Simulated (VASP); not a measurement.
# ScSi3C4 (P-43m) in VASP: a series of runs

ScSi3C4 is run at these levels: PBE; tasks: single point, relaxation of cell and atoms.

Program: VASP 6.6.1. These are calculated values, not measurements. Logs are shortened: lines on timing, memory, paths and dates and some standing lists are left out, and cuts for length are marked.

## Step 1: The cell of the first run

The structure is cubic, space group P-43m (No. 215). The conventional cell has a = 4.546 Å, b = 4.546 Å, c = 4.546 Å, α = 90.00°, β = 90.00°, γ = 90.00°. Within 2.8 Å of Sc (site symmetry -43m) lie 4 C at 2.13 Å. Si (site symmetry -42m) has 4 C at 1.92 Å within 2.5 Å. C (site symmetry 3m) has 3 Si at 1.92 Å and 1 Sc at 2.13 Å within 2.5 Å.

The cell was generated, and may not be a known phase.

## Step 2: Single point, PBE

The input, INCAR:

```
PREC = Accurate
ENCUT = 520
EDIFF = 1E-7
ISMEAR = 0
SIGMA = 0.1
LREAL = F
LASPH = T
NELM = 100
ALGO = Normal
ISIF = 2
LWAVE = F
LCHARG = F
GGA = PE
NBANDS = 30
```

The input, KPOINTS:

```
regular mesh
0
Gamma
  8 8 8
```

The input, POSCAR:

```
ScSi3C4
1.0
    4.5458241757      0.0000000000      0.0000000000
    0.0000000000      4.5458241757      0.0000000000
    0.0000000000      0.0000000000      4.5458241757
Sc Si C
1 3 4
Direct
    0.0000000000      0.0000000000      0.0000000000
    0.0000000000      0.5000000000      0.5000000000
    0.5000000000      0.0000000000      0.5000000000
    0.5000000000      0.5000000000      0.0000000000
    0.2710787702      0.2710787702      0.2710787702
    0.7289212298      0.7289212298      0.2710787702
    0.2710787702      0.7289212298      0.7289212298
    0.7289212298      0.2710787702      0.7289212298
```

Potentials or basis: VASP PAW PBE potentials, release 64 (Sc_sv, Si, C).

On the command line:

```
$ cat potpaw_PBE.64/Sc_sv/POTCAR potpaw_PBE.64/Si/POTCAR potpaw_PBE.64/C/POTCAR > POTCAR
$ mpirun -np 1 vasp_std > vasp.out
```

OUTCAR:

```text
PREC = Accurate
   ENCUT = 520
   EDIFF = 1E-7
   ISMEAR = 0
   LREAL = F
   LASPH = T
   NELM = 100
   ISIF = 2
   GGA = PE

 ion  position               nearest neighbor table
   1  0.000  0.000  0.000-   5 2.13   6 2.13   7 2.13   8 2.13   3 3.21   4 3.21   2 3.21   2 3.21
                             3 3.21   2 3.21   4 3.21   2 3.21   3 3.21   4 3.21   3 3.21   4 3.21
   2  0.000  0.500  0.500-   5 1.92   6 1.92   7 1.92   8 1.92   1 3.21   1 3.21   1 3.21   1 3.21

   3  0.500  0.000  0.500-   5 1.92   6 1.92   7 1.92   8 1.92   1 3.21   1 3.21   1 3.21   1 3.21

   4  0.500  0.500  0.000-   5 1.92   6 1.92   7 1.92   8 1.92   1 3.21   1 3.21   1 3.21   1 3.21

   5  0.271  0.271  0.271-   2 1.92   3 1.92   4 1.92   1 2.13
   6  0.729  0.729  0.271-   2 1.92   3 1.92   4 1.92   1 2.13
   7  0.271  0.729  0.729-   2 1.92   3 1.92   4 1.92   1 2.13
   8  0.729  0.271  0.729-   2 1.92   3 1.92   4 1.92   1 2.13

  LATTYP: Found a simple cubic cell.
 ALAT       =     4.5458241757

  Lattice vectors:

 A1 = (   4.5458241757,   0.0000000000,   0.0000000000)
 A2 = (   0.0000000000,   4.5458241757,   0.0000000000)
 A3 = (   0.0000000000,   0.0000000000,   4.5458241757)

Analysis of symmetry for initial positions (statically):
=====================================================================
 Subroutine PRICEL returns:
 Original cell was already a primitive cell.

 Routine SETGRP: Setting up the symmetry group for a
 simple cubic supercell.

 Subroutine GETGRP returns: Found 24 space group operations
 (whereof 24 operations were pure point group operations)
 out of a pool of 48 trial point group operations.

The static configuration has the point symmetry T_d .

Analysis of symmetry for dynamics (positions and initial velocities):
=====================================================================
 Subroutine PRICEL returns:
 Original cell was already a primitive cell.

 Routine SETGRP: Setting up the symmetry group for a
 simple cubic supercell.

 Subroutine GETGRP returns: Found 24 space group operations
 (whereof 24 operations were pure point group operations)
 out of a pool of 48 trial point group operations.

The dynamic configuration has the point symmetry T_d .

 Subroutine INISYM returns: Found 24 space group operations
 (whereof 24 operations are pure point group operations),
 and found     1 'primitive' translations

----------------------------------------------------------------------------------------

                                     Primitive cell

  volume of cell :      93.9373

  direct lattice vectors                    reciprocal lattice vectors
     4.545824176  0.000000000  0.000000000     0.219982111  0.000000000  0.000000000
     0.000000000  4.545824176  0.000000000     0.000000000  0.219982111  0.000000000
     0.000000000  0.000000000  4.545824176     0.000000000  0.000000000  0.219982111

  length of vectors
     4.545824176  4.545824176  4.545824176     0.219982111  0.219982111  0.219982111

  position of ions in fractional coordinates (direct lattice)
     0.000000000  0.000000000  0.000000000
     0.000000000  0.500000000  0.500000000
     0.500000000  0.000000000  0.500000000
     0.500000000  0.500000000  0.000000000
     0.271078770  0.271078770  0.271078770
     0.728921230  0.728921230  0.271078770
     0.271078770  0.728921230  0.728921230
     0.728921230  0.271078770  0.728921230

  ion indices of the primitive-cell ions
   primitive index   ion index
                 1           1
                 2           2
                 3           3
                 4           4
                 5           5
                 6           6
                 7           7
                 8           8

----------------------------------------------------------------------------------------

 KPOINTS: regular mesh

Automatic generation of k-mesh.
 Grid dimensions read from file:
 generate k-points for:    8    8    8

 Generating k-lattice:

  Cartesian coordinates                     Fractional coordinates (reciprocal lattice)
     0.027497764  0.000000000  0.000000000     0.125000000  0.000000000  0.000000000
     0.000000000  0.027497764  0.000000000     0.000000000  0.125000000  0.000000000
     0.000000000  0.000000000  0.027497764     0.000000000  0.000000000  0.125000000

  Length of vectors
     0.027497764  0.027497764  0.027497764

  Shift w.r.t. Gamma in fractional coordinates (k-lattice)
     0.000000000  0.000000000  0.000000000

 Subroutine IBZKPT returns following result:
 ===========================================

 Found     35 irreducible k-points:

 Following reciprocal coordinates:
            Coordinates               Weight
  0.000000  0.000000  0.000000      1.000000
  0.125000  0.000000  0.000000      6.000000
  0.250000  0.000000  0.000000      6.000000
  0.375000  0.000000  0.000000      6.000000
  0.500000  0.000000  0.000000      3.000000
  0.125000  0.125000  0.000000     12.000000
[... 16 lines left out ...]
  0.375000  0.375000  0.125000     24.000000
  0.500000  0.375000  0.125000     24.000000
 [... further k-points ...]
   k-points           NKPTS =     35   k-points in BZ     NKDIM =     35   number of bands    NBANDS=     30
   number of dos      NEDOS =    301   number of ions     NIONS =      8
   total plane-waves  NPLWV =  46656
   dimension x,y,z NGX =    36 NGY =   36 NGZ =   36
   dimension x,y,z NGXF=    72 NGYF=   72 NGZF=   72
   ions per type =               1   3   4
   NGX,Y,Z   is equivalent  to a cutoff of  13.17, 13.17, 13.17 a.u.
   NGXF,Y,Z  is equivalent  to a cutoff of  26.33, 26.33, 26.33 a.u.
 SYSTEM =  unknown system
   PREC   = accura    normal or accurate (medium, high low for compatibility)
   ISTART =      0    job   : 0-new  1-cont  2-samecut
   ICHARG =      2    charge: 1-file 2-atom 10-const
   ISPIN  =      1    spin polarized calculation?
   LNONCOLLINEAR =      F non collinear calculations
   LSORBIT =      F    spin-orbit coupling
   LASPH  =      T    aspherical Exc in radial PAW
   ENCUT  =  520.0 eV  38.22 Ry    6.18 a.u.   8.45  8.45  8.45*2*pi/ulx,y,z
   NELM   =    100;   NELMIN=  2; NELMDL= -5     # of ELM steps
   EDIFF  = 0.1E-06   stopping-criterion for ELM
   LREAL  =      F    real-space projection
   EDIFFG = 0.1E-05   stopping-criterion for IOM
   NSW    =      0    number of steps for IOM
   IBRION =     -1    ionic relax: 0-MD 1-quasi-New 2-CG
   NFREE  =      0    steps in history (QN), initial steepest desc. (CG)
   ISIF   =      2    stress and relaxation
   ISYM   =      2    0-nonsym 1-usesym 2-fastsym
   POTIM  = 0.5000    time-step for ionic-motion
   TEBEG  =    0.0;   TEEND  =   0.0 temperature during run
   PSTRESS=    0.0 pullay stress
   NELECT =      39.0000    total number of electrons
   NUPDOWN=      -1.0000    fix difference up-down
   EMIN   =  10.00;   EMAX   =-10.00  energy-range for DOS
   EFERMI =   0.00;   METHOD = LEGACY
   ISMEAR =     0;   SIGMA  =   0.10  broadening in eV -4-tet -1-fermi 0-gaus
   EFERMI_NEDOS =   21; number of points for ismear=-14 and -15
   IALGO  =     38    algorithm
   IMIX   =      4    mixing-type and parameters
     AMIX     =   0.40;   BMIX     =  1.00
     AMIX_MAG =   1.60;   BMIX_MAG =  1.00
  volume/ion in A,a.u.               =      11.74        79.24
  Fermi-wavevector in a.u.,A,eV,Ry     =   1.221285  2.307894 20.293598  1.491537
  Thomas-Fermi vector in A             =   2.356473
   LORBIT       =      0    0 simple, 1 ext, 2 COOP (PROOUT), +10 PAW based schemes
   GGA     = PE    functional components
   LHFCALC =     F    Hartree Fock is set to
   AEXX    =    0.0000 exact exchange contribution
   IVDW    =     0    specifies the selected vdW correction
   LEPSILON=     F    determine dielectric tensor
   LRPA    =     F    only Hartree local field effects (RPA)
 non-spin polarized calculation
 Gauss-broadening in eV      SIGMA  =   0.10
  energy-cutoff  :      520.00
  volume of cell :       93.94
 maximum number of plane-waves:      2560
 NGX is ok and might be reduce to    36

 number of electron      39.0000003 magnetization

 Free energy of the ion-electron system (eV)
  ---------------------------------------------------
  ext. energy  EPLUGINS =         0.00000000
  ---------------------------------------------------
  free energy    TOTEN  =       -58.32043370 eV

  energy without entropy =      -58.27179554  energy(sigma->0) =      -58.29611462

 E-fermi :   6.5166     XC(G=0): -10.9848

 val. band max:        6.5164475033   @ k =   0.5000   0.5000   0.1250
 cond. band min:       6.5200284718   @ k =   0.3750   0.2500   0.1250
 fundamental gap:      0.0035809684
 Fermi energy:         6.5166106171

 k-point     1 :       0.0000    0.0000    0.0000
  band No.  band energies     occupation
      1     -41.1582      2.00000
      2     -19.9302      2.00000
      3     -19.9302      2.00000
      4     -19.9302      2.00000
      5      -7.7386      2.00000
      6      -3.2871      2.00000
[... 22 lines left out ...]
     29      14.1535      0.00000
     30      14.1535      0.00000

 k-point     2 :       0.1250    0.0000    0.0000
  band No.  band energies     occupation
      1     -41.1581      2.00000
      2     -19.9321      2.00000
      3     -19.9300      2.00000
      4     -19.9300      2.00000
      5      -7.6502      2.00000
      6      -3.7359      2.00000
[... 22 lines left out ...]
     29      13.8941      0.00000
     30      13.9112      0.00000

 k-point     3 :       0.2500    0.0000    0.0000
  band No.  band energies     occupation
      1     -41.1581      2.00000
      2     -19.9366      2.00000
      3     -19.9295      2.00000
      4     -19.9295      2.00000
      5      -7.3934      2.00000
      6      -4.5439      2.00000
[... 682 lines left out ...]
     29      13.5671      0.00000
     30      14.3503      0.00000

 k-point    24 :       0.5000    0.3750    0.1250
  band No.  band energies     occupation
      1     -41.1577      2.00000
      2     -19.9406      2.00000
      3     -19.9385      2.00000
      4     -19.9292      2.00000
      5      -6.0099      2.00000
      6      -5.2269      2.00000
[... 22 lines left out ...]
     29      13.6512      0.00000
     30      13.9296      0.00000

 [... further k-points ...]
[... 5 lines left out ...]
  --------------------------------------------------------------------------------------
  -------------------------------------------------------------------------------------
  Total        0.0690696      0.0690696      0.0690696     -0.0000000      0.0000000     -0.0000000
  in kB        1.1780395      1.1780395      1.1780395     -0.0000000      0.0000000     -0.0000000
  external PRESSURE =       1.1780395 kB  Pullay stress =       0.0000000 kB

 VOLUME and BASIS-vectors are now :
 -----------------------------------------------------------------------------
  energy-cutoff  :      520.00
  volume of cell :       93.94
      direct lattice vectors                 reciprocal lattice vectors
     4.545824176  0.000000000  0.000000000     0.219982111  0.000000000  0.000000000
     0.000000000  4.545824176  0.000000000     0.000000000  0.219982111  0.000000000
     0.000000000  0.000000000  4.545824176     0.000000000  0.000000000  0.219982111

 POSITION                                       TOTAL-FORCE (eV/Angst)
 -----------------------------------------------------------------------------------
      0.00000      0.00000      0.00000         0.000000      0.000000     -0.000000
      0.00000      2.27291      2.27291         0.000000      0.000000      0.000000
      2.27291      0.00000      2.27291         0.000000      0.000000      0.000000
      2.27291      2.27291      0.00000        -0.000000      0.000000      0.000000
      1.23228      1.23228      1.23228         0.020855      0.020855      0.020855
      3.31355      3.31355      1.23228        -0.020855     -0.020855      0.020855
      1.23228      3.31355      3.31355         0.020855     -0.020855     -0.020855
      3.31355      1.23228      3.31355        -0.020855      0.020855     -0.020855
 -----------------------------------------------------------------------------------
    total drift:                               -0.000000     -0.000000      0.000000

  FREE ENERGIE OF THE ION-ELECTRON SYSTEM (eV)
  ---------------------------------------------------
  free  energy   TOTEN  =       -58.3204336998 eV

  energy  without entropy=      -58.2717955384  energy(sigma->0) =      -58.29611462
```

Wall time 39 s (1 thread of Intel Xeon 6975P-C (Granite Rapids), shared host); peak memory 0.25 GiB.

What came out:

- Free energy: -58.3204 eV
- Pressure: 0.1 GPa
- Largest force: 0.036 eV/Å
- Band gap on the k mesh: zero (an odd number of electrons rules out a gap without spin polarisation)

Forces on the atoms (eV/Å):
```
Sc   0.000  0.000  0.000
Si   0.000  0.000  0.000
Si   0.000  0.000  0.000
Si   0.000  0.000  0.000
C    0.021  0.021  0.021
C   -0.021 -0.021  0.021
C    0.021 -0.021 -0.021
C   -0.021  0.021 -0.021
```

Levels at points of the mesh, in eV from the Fermi level:
```tsv
k point	band 16	band 17	band 18	band 19	band 20	band 21	band 22	band 23	band 24	band 25
(0.00, 0.00, 0.00)	-2.19	-2.19	-0.37	-0.37	-0.37	1.56	1.56	1.56	2.41	2.41
(0.50, 0.00, 0.00)	-2.47	-2.47	-1.16	0.14	0.14	3.29	3.60	3.62	3.62	4.00
(0.50, 0.50, 0.00)	-1.97	-1.47	-0.90	0.03	0.03	3.51	3.83	4.39	4.59	4.59
(0.50, 0.50, 0.50)	-1.32	-1.32	-0.19	-0.19	-0.19	3.52	3.52	3.67	3.67	3.67
```

Caveat: an odd number of electrons without spin polarisation forces a metal; a magnetic or distorted state may lie lower.

[end of part 1 of 2]

The gap in the log of VASP goes by the Fermi energy; the results here count the filled bands.